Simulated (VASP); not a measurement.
Rh, 1 atom in the cell. It takes space group Fm-3m (No. 225, cubic). Conventional cell: a = 3.941 Å, b = 3.941 Å, c = 3.941 Å, α = 90.00°, β = 90.00°, γ = 90.00°. Within 3.7 Å of Rh (site symmetry m-3m) lie 12 Rh at 2.79 Å. 

```yaml
Program: VASP 6.6.1
Task: single point
Functional: PBE
Potentials_or_basis: VASP PAW PBE potentials, release 64 (Rh_pv)
Cutoff: 500 eV
k_mesh: 18 × 18 × 18
Occupations: gaussian, width 0.1 eV
Spin: no spin polarisation
Dipole_correction: no
Further_INCAR_settings: ALGO = Normal; EDIFF = 1e-06; NBANDS = 14
```

Potentials or basis: VASP PAW PBE potentials, release 64 (Rh_pv).

Run with:

```bash
$ cat potpaw_PBE.64/Rh_pv/POTCAR > POTCAR
$ mpirun -np 1 vasp_std > vasp.out
```

Hardware: 1 thread of Intel Xeon 8481C (shared host).

Task: How long does it take, and how much memory?

Result: It took 18 s on 1 thread of Intel Xeon 8481C, with other jobs on the host, peak memory 0.15 GiB. Counts: scf iterations 11, k points 195.
